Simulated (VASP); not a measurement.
Here is a VASP 6.6.1 calculation.

File INCAR:

```
SYSTEM = PtSe2
PREC     = Accurate       ! precision mode
ENCUT    = 500            ! plane-wave cutoff, eV
EDIFF    = 1E-6           ! SCF threshold, eV
ISMEAR   = 0              ! smearing method
SIGMA    = 0.01           ! smearing width, eV
LREAL    = .FALSE.        ! projectors in reciprocal space
LASPH    = .TRUE.         ! aspherical terms in the spheres
NELM     = 120            ! most SCF steps
ALGO     = Normal         ! electronic algorithm
ISIF     = 2              ! what is computed and relaxed
LWAVE    = .FALSE.        ! write WAVECAR
LCHARG   = .TRUE.         ! write CHGCAR
GGA      = PE             ! functional
LELF     = .TRUE.         ! ELF
LVHAR    = .TRUE.       
NBANDS   = 18             ! bands
GGA_COMPAT= .FALSE.
```

KPOINTS

```
regular mesh
0
G
  4 4 4
  0 0 0
```

The input POSCAR:

```
PtSe2
1.0
    1.8457016919      1.0656163687      5.7607123393
   -1.8457016919      1.0656163687      5.7607123393
    0.0000000000     -2.1312327373      5.7607123393
Pt Se
1 2
Direct
    0.0000000000      0.0000000000      0.0000000000
    0.2567812155      0.2567812155      0.2567812155
    0.7432187845      0.7432187845      0.7432187845
```

Potentials or basis: VASP PAW PBE potentials, release 64 (Pt, Se).

The run is started by

```sh
$ cat potpaw_PBE.64/Pt/POTCAR potpaw_PBE.64/Se/POTCAR > POTCAR
$ mpirun -np 1 vasp_std > vasp.out
```

(1) Predict the largest force.

(2) Estimate the band gap on the k mesh.

Answers

(1) 0.162 eV/Å.

(2) 0.39 eV (least direct gap 0.79 eV).

Caveat: the k points lie up to 0.50 Å⁻¹ apart; spin-orbit coupling is left out, which moves the levels of the heavy elements.

Timing: the PBE single point behind this (3 atoms in its input) needed 52 s on one MPI rank of AMD EPYC 7R43 (Zen 3). The host was shared with other jobs, which can slow a run.
